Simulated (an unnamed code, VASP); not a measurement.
## One calculation of Fe, two programs

```
Fe
1.0
     0.00000    2.46399    2.46399
     2.46399    0.00000    2.46399
     2.46399    2.46399    0.00000
Fe
2
Cartesian
  0.0000 0.0000 0.0000
  2.4640 2.4640 2.4640
```

Alike in both runs: task single point; functional PBE; k mesh 13 × 13 × 13; occupations fermi-dirac, width 0.05 eV; collinear spin.

```csv
,VASP,unnamed code
version,VASP 6.6.1,unnamed code
potentials or method,"VASP PAW PBE potentials, release 64 (Fe)","plane waves (420 eV) with PAW, scalar-relativistic"
plane-wave cutoff (eV),600,420
valence electrons in the cell,16,32
```

|  | VASP | unnamed code | unnamed code less VASP |
| --- | --- | --- | --- |
| pressure (GPa) | -9.2 | -8.8 | +0.34 |
| net moment per atom (μB) | 0.00 | 0.00 | 0.000 |
| size of the moment on the site where the two differ most (μB) | 2.52 | 2.46 | -0.062 |

Site moments also hang on the region over which each program counts them. VASP's potentials hold 16 valence electrons a cell and the unnamed code's 32, so a difference there can come from the potentials and not from the codes.

Time and hardware:

|  | VASP | unnamed code |
| --- | --- | --- |
| wall time | not given | 11 s |
| run on | 1 core | 1 thread |
| processor | Intel Xeon 6975P-C | Intel Xeon Platinum 8259CL (Skylake/Cascade Lake) |
| launch command | `mpirun -np 1 vasp_std > vasp.out` | `dft run input.yaml --threads 1 --pin off --max-ram 3584MiB --backend cpu --events-out ev --progress --plain --runs-dir out` |

Each time is that of a single run on a shared host, so it is rough. A run may also have computed things that aren't shown. The unnamed code was a development build.
